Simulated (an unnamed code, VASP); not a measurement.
ScSbSe3: VASP beside the unnamed code

```
CELL_PARAMETERS angstrom
4.47447 0.00000 0.00000
0.00000 4.47447 0.00000
0.00000 0.00000 7.48943
ATOMIC_POSITIONS crystal
Sc 0.50000 0.50000 0.00000
Sb 0.00000 0.00000 0.00000
Se 0.00000 0.00000 0.27778
Se 0.00000 0.00000 0.72222
Se 0.50000 0.50000 0.50000
```

Alike in both runs: task relaxation of cell and atoms; functional PBE; k mesh 4 × 4 × 2; occupations gaussian, width 0.1 eV; no spin polarisation.

|  | VASP | unnamed code |
| --- | --- | --- |
| version | VASP 6.6.1 | unnamed code |
| potentials or method | VASP PAW PBE potentials, release 64 (Sc_sv, Sb, Se) | scalar-relativistic, plane waves, PAW |
| plane-wave cutoff (eV) | 600 | 420 |
| valence electrons in the cell | 34 | 74 |

```tsv
	VASP	unnamed code	unnamed code less VASP
gap on the k mesh at the Fermi level, each at its own relaxed structure (eV)	none	none	-
relaxed volume (Å³/atom)	26.33	26.29	-0.036
relaxed length of the cell vector where the two differ most in proportion (Å)	7.932	7.928	-0.0044
```

A gap of «none» marks a metal or a gap that the smearing closes. VASP's potentials hold 34 valence electrons a cell and the unnamed code's 74, so a difference there can come from the potentials and not from the codes.

The k mesh is coarse, so the values compare programs but aren't converged. Spin-orbit coupling is off throughout.

Cost of the runs:

|  | VASP | unnamed code |
| --- | --- | --- |
| wall time | not given | 52 s |
| run on | 1 core | 1 thread |
| processor | virtual AMD Turin | Arm Neoverse V1 |
| launch command | `mpirun -np 1 vasp_std > vasp.out` | `dft run input.yaml --threads 1 --pin off --max-ram 2560MiB --backend cpu --events-out ev --progress --plain --runs-dir out` |

Each time is that of a single run on a shared host, so it is rough. The unnamed code's time covers its whole relaxation, of 8 steps. The unnamed code was a development build.
